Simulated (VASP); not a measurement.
# FeO (Fm-3m) in VASP: single point with PBE

Aim: the single point of FeO with PBE.

Everything below comes from runs of VASP 6.6.1. Logs are shortened: lines on timing, memory, paths and dates and some standing lists are left out, and cuts for length are marked.

## Step 1: The cell of the first run

It takes space group Fm-3m (No. 225, cubic). Conventional cell: a = 4.311 Å, b = 4.311 Å, c = 4.311 Å, α = 90.00°, β = 90.00°, γ = 90.00°. Fe (site symmetry m-3m) has 6 O at 2.16 Å within 2.9 Å. O (site symmetry m-3m) has 6 Fe at 2.16 Å within 2.9 Å.

## Step 2: Single point, PBE

Input file INCAR:

```
ALGO     = Normal         # electronic algorithm
EDIFF    = 1E-6           # SCF threshold, eV
ENCUT    = 600            # plane-wave cutoff, eV
GGA      = PE             # functional
GGA_COMPAT= F            
ISIF     = 2              # what is computed and relaxed
ISMEAR   = 0              # smearing method
LASPH    = T              # aspherical terms in the spheres
LCHARG   = F              # write CHGCAR
LREAL    = F              # projectors in reciprocal space
LWAVE    = F              # write WAVECAR
NBANDS   = 14             # bands
NELM     = 120            # most SCF steps
PREC     = Accurate       # precision mode
SIGMA    = 0.05           # smearing width, eV
```

Input file KPOINTS:

```
k-points
0
Gamma
  14 14 14
```

Input file POSCAR:

```
FeO
1.0
    0.0000000000      2.1554000000      2.1554000000
    2.1554000000      0.0000000000      2.1554000000
    2.1554000000      2.1554000000      0.0000000000
Fe O
1 1
Direct
    0.0000000000      0.0000000000      0.0000000000
    0.5000000000      0.5000000000      0.5000000000
```

Potentials or basis: VASP PAW PBE potentials, release 64 (Fe, O).

Started as:

```bash
$ cat potpaw_PBE.64/Fe/POTCAR potpaw_PBE.64/O/POTCAR > POTCAR
$ mpirun -np 1 vasp_std > vasp.out
```

OUTCAR:

```text
EDIFF = 1E-6
   ENCUT = 600
   GGA = PE
   ISIF = 2
   ISMEAR = 0
   LASPH = T
   LREAL = F
   NELM = 120
   PREC = Accurate

 ion  position               nearest neighbor table
   1  0.000  0.000  0.000-   2 2.16   2 2.16   2 2.16   2 2.16   2 2.16   2 2.16
   2  0.500  0.500  0.500-   1 2.16   1 2.16   1 2.16   1 2.16   1 2.16   1 2.16

  LATTYP: Found a face centered cubic cell.
 ALAT       =     4.3108000000

  Lattice vectors:

 A1 = (   0.0000000000,   2.1554000000,   2.1554000000)
 A2 = (   2.1554000000,   0.0000000000,   2.1554000000)
 A3 = (   2.1554000000,   2.1554000000,   0.0000000000)

Analysis of symmetry for initial positions (statically):
=====================================================================
 Subroutine PRICEL returns:
 Original cell was already a primitive cell.

 Routine SETGRP: Setting up the symmetry group for a
 face centered cubic supercell.

 Subroutine GETGRP returns: Found 48 space group operations
 (whereof 48 operations were pure point group operations)
 out of a pool of 48 trial point group operations.

The static configuration has the point symmetry O_h .

Analysis of symmetry for dynamics (positions and initial velocities):
=====================================================================
 Subroutine PRICEL returns:
 Original cell was already a primitive cell.

 Routine SETGRP: Setting up the symmetry group for a
 face centered cubic supercell.

 Subroutine GETGRP returns: Found 48 space group operations
 (whereof 48 operations were pure point group operations)
 out of a pool of 48 trial point group operations.

The dynamic configuration has the point symmetry O_h .

 Subroutine INISYM returns: Found 48 space group operations
 (whereof 48 operations are pure point group operations),
 and found     1 'primitive' translations

----------------------------------------------------------------------------------------

                                     Primitive cell

  volume of cell :      20.0269

  direct lattice vectors                    reciprocal lattice vectors
     0.000000000  2.155400000  2.155400000    -0.231975503  0.231975503  0.231975503
     2.155400000  0.000000000  2.155400000     0.231975503 -0.231975503  0.231975503
     2.155400000  2.155400000  0.000000000     0.231975503  0.231975503 -0.231975503

  length of vectors
     3.048195912  3.048195912  3.048195912     0.401793358  0.401793358  0.401793358

  position of ions in fractional coordinates (direct lattice)
     0.000000000  0.000000000  0.000000000
     0.500000000  0.500000000  0.500000000
[... 88 lines left out ...]
   NELECT =      14.0000    total number of electrons
   NUPDOWN=      -1.0000    fix difference up-down
   EMIN   =  10.00;   EMAX   =-10.00  energy-range for DOS
   EFERMI =   0.00;   METHOD = LEGACY
   ISMEAR =     0;   SIGMA  =   0.05  broadening in eV -4-tet -1-fermi 0-gaus
   EFERMI_NEDOS =   21; number of points for ismear=-14 and -15
   IALGO  =     38    algorithm
   IMIX   =      4    mixing-type and parameters
     AMIX     =   0.40;   BMIX     =  1.00
     AMIX_MAG =   1.60;   BMIX_MAG =  1.00
  volume/ion in A,a.u.               =      10.01        67.57
  Fermi-wavevector in a.u.,A,eV,Ry     =   1.452935  2.745650 28.722187  2.111021
  Thomas-Fermi vector in A             =   2.570260
   LORBIT       =      0    0 simple, 1 ext, 2 COOP (PROOUT), +10 PAW based schemes
   GGA     = PE    functional components
   LHFCALC =     F    Hartree Fock is set to
   AEXX    =    0.0000 exact exchange contribution
   IVDW    =     0    specifies the selected vdW correction
   LEPSILON=     F    determine dielectric tensor
   LRPA    =     F    only Hartree local field effects (RPA)
 non-spin polarized calculation
 Gauss-broadening in eV      SIGMA  =   0.05
  energy-cutoff  :      600.00
  volume of cell :       20.03
 maximum number of plane-waves:       692
   NGX = 13   NGY = 13   NGZ = 13

 number of electron      13.9999999 magnetization

 Free energy of the ion-electron system (eV)
  ---------------------------------------------------
  ext. energy  EPLUGINS =         0.00000000
  ---------------------------------------------------
  free energy    TOTEN  =       -13.52266132 eV

  energy without entropy =      -13.51002196  energy(sigma->0) =      -13.51634164

 E-fermi :   5.4784     XC(G=0): -12.2196

 val. band max:        5.4767201213   @ k =  -0.4286   0.5000   0.0714
 cond. band min:       5.4787428539   @ k =   0.3571   0.2143   0.0714
 fundamental gap:      0.0020227326
 Fermi energy:         5.4784316130

 k-point     1 :       0.0000    0.0000    0.0000
  band No.  band energies     occupation
      1     -14.9396      2.00000
      2       1.8935      2.00000
      3       1.8935      2.00000
      4       1.8935      2.00000
      5       4.2148      2.00000
      6       4.2150      2.00000
      7       4.2151      2.00000
      8       4.6944      2.00000
      9       4.6947      2.00000
     10       6.5139      0.00000
     11      21.7469      0.00000
     12      23.7228      0.00000
     13      23.7228      0.00000
     14      23.7228      0.00000
[... 377 lines left out ...]
      1     -14.3701      2.00000
      2      -0.8613      2.00000
      3       0.7059      2.00000
      4       0.9204      2.00000
      5       4.0961      2.00000
      6       4.9604      2.00000
      7       5.0889      2.00000
      8       5.5134      0.32279
      9       6.0817      0.00000
     10       9.8423      0.00000
     11      17.5800      0.00000
     12      19.7280      0.00000
     13      21.1621      0.00000
     14      23.3994      0.00000

 [... further k-points ...]

------------------------ aborting loop because EDIFF is reached ----------------------------------------

  FORCE on cell =-STRESS in cart. coord.  units (eV):
  Direction    XX          YY          ZZ          XY          YZ          ZX
  --------------------------------------------------------------------------------------
  -------------------------------------------------------------------------------------
  Total       -3.2482767     -3.2482767     -3.2482767      0.0000000      0.0000000      0.0000000
  in kB     -259.8663008   -259.8663008   -259.8663008      0.0000000      0.0000000      0.0000000
  external PRESSURE =    -259.8663008 kB  Pullay stress =       0.0000000 kB

 VOLUME and BASIS-vectors are now :
 -----------------------------------------------------------------------------
  energy-cutoff  :      600.00
  volume of cell :       20.03
      direct lattice vectors                 reciprocal lattice vectors
     0.000000000  2.155400000  2.155400000    -0.231975503  0.231975503  0.231975503
     2.155400000  0.000000000  2.155400000     0.231975503 -0.231975503  0.231975503
     2.155400000  2.155400000  0.000000000     0.231975503  0.231975503 -0.231975503

 POSITION                                       TOTAL-FORCE (eV/Angst)
 -----------------------------------------------------------------------------------
      0.00000      0.00000      0.00000        -0.000000      0.000000     -0.000000
      2.15540      2.15540      2.15540         0.000000     -0.000000      0.000000
 -----------------------------------------------------------------------------------
    total drift:                                0.000000     -0.000000     -0.000000

  FREE ENERGIE OF THE ION-ELECTRON SYSTEM (eV)
  ---------------------------------------------------
  free  energy   TOTEN  =       -13.5226613176 eV

  energy  without entropy=      -13.5100219623  energy(sigma->0) =      -13.51634164
```

Wall time 36 s (1 thread of Intel Xeon 8481C, shared host); peak memory 0.16 GiB.

What came out:

| Item | Value |
| --- | --- |
| Free energy | -13.5227 eV |
| Pressure | -26.0 GPa |
| Band gap on the k mesh | zero (bands 7 and 8 overlap by 0.82 eV) |

Levels at points of the mesh, in eV from the Fermi level:
```csv
k point,band 5,band 6,band 7,band 8,band 9,band 10
"(0.00, 0.00, 0.00)",-1.26,-1.26,-1.26,-0.78,-0.78,1.04
"(0.50, 0.00, 0.00)",-0.29,-0.29,-0.05,1.74,1.74,5.01
"(0.50, 0.50, 0.00)",-2.42,-0.32,0.03,0.03,0.08,6.67
```

Caveat: the cell stands under tension; the run has no spin polarisation; semilocal functionals often make such compounds metallic where correlation or magnetic order opens a gap, which also shifts bond lengths.
